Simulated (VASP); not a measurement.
Here is a VASP 6.6.1 calculation.

The input INCAR:

```
ALGO = Normal
EDIFF = 1E-6
ENCUT = 500
GGA = PE
GGA_COMPAT = F
ISIF = 2
ISMEAR = 0
LASPH = T
LCHARG = T
LELF = T
LREAL = F
LVHAR = T
LWAVE = F
NBANDS = 15
NELM = 120
PREC = Accurate
SIGMA = 0.2
```

Contents of KPOINTS:

```
k-points
0
Gamma
  4 4 4
```

Contents of POSCAR:

```
AlH7
1.0
    4.0504377667      0.0000000000      0.0000000000
    0.0000000000      4.0504377667      0.0000000000
    0.0000000000      0.0000000000      4.0504377667
Al H
1 7
Direct
    0.5000000000      0.5000000000      0.5000000000
    0.9020446723      0.0000000000      0.5000000000
    0.0979553277      0.0000000000      0.5000000000
    0.5000000000      0.9020446723      0.0000000000
    0.5000000000      0.0979553277      0.0000000000
    0.0000000000      0.5000000000      0.9020446723
    0.0000000000      0.5000000000      0.0979553277
    0.0000000000      0.0000000000      0.0000000000
```

Potentials or basis: VASP PAW PBE potentials, release 64 (Al, H).

Command:

```bash
$ cat potpaw_PBE.64/Al/POTCAR potpaw_PBE.64/H/POTCAR > POTCAR
$ mpirun -np 1 vasp_std > vasp.out
```

(1) What does it give for the largest force?

(2) Predict the pressure.

(3) What does it give for the band gap on the k mesh?

## Answers

(1) 0.025 eV/Å.

(2) -0.1 GPa.

(3) zero (bands 5 and 6 overlap by 2.42 eV).

Caveat: the k points lie up to 0.39 Å⁻¹ apart, too coarse for converged energies and pressures of a metal.

Time and hardware: the PBE single point behind this (8 atoms in its input) needed 9.9 s of wall time on one MPI rank of Intel Xeon (Emerald Rapids). The host was shared with other jobs, which can slow a run.
